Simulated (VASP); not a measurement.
# AcSiPd: single point with PBEsol

The system is AcSiPd.

```
Ac Pd Si
1.0
     4.54269    0.00000    0.00000
    -2.27135    3.93409    0.00000
     0.00000    0.00000    4.89228
Ac Pd Si
1 1 1
Direct
  0.00000 0.00000 0.00000
  0.66667 0.33333 0.50000
  0.33333 0.66667 0.50000
```

* Program: VASP 6.6.1
* Task: single point
* Functional: PBEsol
* Potentials or basis: VASP PAW PBE potentials, release 64 (Ac, Pd, Si)
* Cutoff: 520 eV
* k mesh: 6 × 6 × 4
* Occupations: gaussian, width 0.05 eV
* Spin: no spin polarisation

```
Pressure               : -12.7 GPa
Band gap on the k mesh : zero (an odd number of electrons rules out a gap without spin polarisation)
```

Stress tensor (GPa, compression positive):
```
-12.94   0.00   0.00
  0.00 -12.94   0.00
  0.00   0.00 -12.20
```

Levels at points of the mesh, in eV from the Fermi level:
```tsv
k point	band 8	band 9	band 10	band 11	band 12	band 13	band 14	band 15	band 16	band 17
(0.00, 0.00, 0.00)	-3.03	-2.41	-2.41	-0.19	0.58	0.73	0.73	1.57	3.47	3.47
(0.50, 0.00, 0.00)	-2.75	-2.56	-2.55	-2.31	-0.19	0.09	0.67	2.70	3.39	3.48
(0.00, 0.00, 0.50)	-3.35	-2.49	-2.49	-2.10	1.95	1.95	2.22	2.22	2.32	2.49
(0.50, 0.00, 0.50)	-2.74	-2.37	-2.27	-2.05	-0.85	-0.64	0.38	3.26	3.93	4.35
```

It took 17 s on 1 thread of Intel(R) Xeon(R) 6975P-C (Granite Rapids) (shared host), peak memory 0.24 GiB.

Caveat: the cell stands under tension; the PAW data sets were made with another functional, which shifts forces and pressure a little; spin-orbit coupling is left out, which moves the levels of the heavy elements.
